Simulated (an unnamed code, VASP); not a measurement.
One calculation of P, two programs

File INCAR:

```
  PREC = Accurate
  ENCUT = 520
  EDIFF = 1E-7
  ISMEAR = -1
  SIGMA = 0.1
  LREAL = False
  LASPH = True
  NELM = 100
  ALGO = Normal
  ISIF = 2
  LWAVE = False
  LCHARG = False
  NBANDS = 8
```

Contents of KPOINTS:

```
Automatic mesh
0
Gamma
  16 16 16
```

File POSCAR:

```
P
1.0
    0.0000000000      1.8543686482      1.8543686482
    1.8543686482      0.0000000000      1.8543686482
    1.8543686482      1.8543686482      0.0000000000
P
1
Direct
    0.0000000000      0.0000000000      0.0000000000
```

Input for the unnamed code:

```yaml
crystal:
  lattice:
    - [0.0, 1.8543686482, 1.8543686482]
    - [1.8543686482, 0.0, 1.8543686482]
    - [1.8543686482, 1.8543686482, 0.0]
  atoms:
    - { symbol: P, position: [0.0, 0.0, 0.0] }
hamiltonian:
  xc: lda
  pseudopotentials:
    kind: paw
    paw:
      P: "pseudopotentials/P.paw"
basis:
  ecutwfc: 420
  fft_grid_basis: typed
kpoints:
  mp_grid: { grid: [16, 16, 16], shift: [0, 0, 0] }
magnetization:
  spin_polarized: false
scf:
  occupations: { method: fermi_dirac, width: 0.1 }
  lower_state_search: "off"
output:
  stress: true
  write_density: true
  write_potential: true
  elf: true
  volumetric_format: npy
```

Alike in both runs: task single point; functional LDA; k mesh 16 × 16 × 16; occupations fermi-dirac, width 0.1 eV; no spin polarisation.

```csv
,VASP,unnamed code
version,VASP 6.6.1,unnamed code
potentials or method,"VASP PAW LDA potentials, release 64 (P)","plane waves (420 eV) with PAW, scalar-relativistic"
plane-wave cutoff (eV),520,420
valence electrons in the cell,5,5
```

```tsv
	VASP	unnamed code	unnamed code less VASP
pressure (GPa)	10.9	11.0	+0.12
```

The unnamed code warns that its potentials were made for another functional, while VASP's fit it. LDA's correlation is that of Perdew and Zunger in VASP and of Perdew and Wang (1992) in the unnamed code.
